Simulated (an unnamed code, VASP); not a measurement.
CdSe in VASP and in the unnamed code

File POSCAR:

```
CdSe
1.0
    0.0000000000      2.7868770000      2.7868770000
    2.7868770000      0.0000000000      2.7868770000
    2.7868770000      2.7868770000      0.0000000000
Cd Se
1 1
Direct
    0.5000000000      0.5000000000      0.5000000000
    0.0000000000      0.0000000000      0.0000000000
```

Contents of INCAR.step1:

```
SYSTEM = CdSe
PREC = Accurate
ENCUT = 550
ISMEAR = -1
SIGMA = 0.0636
LREAL = .FALSE.
LASPH = .TRUE.
NELM = 120
NBANDS = 16
GGA = PE
ALGO = Normal
EDIFF = 1E-5
LWAVE = .TRUE.
LCHARG = .FALSE.
GGA_COMPAT = .FALSE.
```

Contents of INCAR.step2:

```
SYSTEM = CdSe
PREC = Accurate
ENCUT = 550
EDIFF = 1E-6
ISMEAR = -1
SIGMA = 0.0636
LREAL = .FALSE.
LASPH = .TRUE.
NELM = 120
ALGO = Normal
ISIF = 2
LWAVE = .FALSE.
LCHARG = .TRUE.
METAGGA = R2SCAN
LMIXTAU = .TRUE.
LELF = .TRUE.
LVHAR = .TRUE.
NBANDS = 16
ISTART = 1
GGA_COMPAT = .FALSE.
```

Contents of KPOINTS:

```
regular mesh
0
G
  10 10 10
  0 0 0
```

Input for the unnamed code:

```yaml
crystal:
  lattice:
    - [0.0, 2.786877, 2.786877]
    - [2.786877, 0.0, 2.786877]
    - [2.786877, 2.786877, 0.0]
  atoms:
    - { symbol: Cd, position: [0.5, 0.5, 0.5] }
    - { symbol: Se, position: [0.0, 0.0, 0.0] }
  symmetry: { tolerance: 0.0003 }
kpoints:
  mp_grid: { grid: [10, 10, 10], shift: [0, 0, 0] }
  band_path:
    path:
      - [0.0, 0.0, 0.0]
      - [0.5, 0.0, 0.5]
      - [0.625, 0.25, 0.625]
      - [0.375, 0.375, 0.75]
      - [0.0, 0.0, 0.0]
      - [0.5, 0.5, 0.5]
      - [0.5, 0.25, 0.75]
      - [0.5, 0.0, 0.5]
    npoints: 8
magnetization:
  spin_polarized: false
scf:
  occupations: { method: fermi_dirac, width: 0.0636 }
  lower_state_search: "off"
  max_iter: 200
hamiltonian:
  pseudopotentials: { kind: paw }
  xc: r2scan
basis:
  ecutwfc: 500
  fft_grid_basis: typed
output:
  forces: true
  stress: true
  eigenvalues: true
  bader: true
  populations: true
  elf: true
  write_potential: true
  volumetric_format: npy
  dos:
    e_range: [-12, 8]
    de: 0.05
    projected: { site_lists: { Cd: [Cd], Se: [Se] } }
checkpoint:
  read: saved_state
```

Alike in both runs: task single point; functional r2SCAN; k mesh 10 × 10 × 10; occupations fermi-dirac, width 0.0636 eV; no spin polarisation.

```csv
,VASP,unnamed code
version,VASP 6.6.1,unnamed code
potentials or method,"VASP PAW PBE potentials, release 64 (Cd, Se), cutoff 550 eV",PAW plane waves
valence electrons in the cell,18,36
```

VASP gave:

- pressure (GPa): 5.3

Problem. What did the unnamed code give for the same quantities?

Solution. Pressure (GPa): 4.8.

VASP's potentials were made for PBE, not for r2SCAN. The functional is the same, so the differences come from potentials, cutoffs and numerics. VASP's potentials hold 18 valence electrons a cell and the unnamed code's 36, so a difference there can come from the potentials and not from the codes.
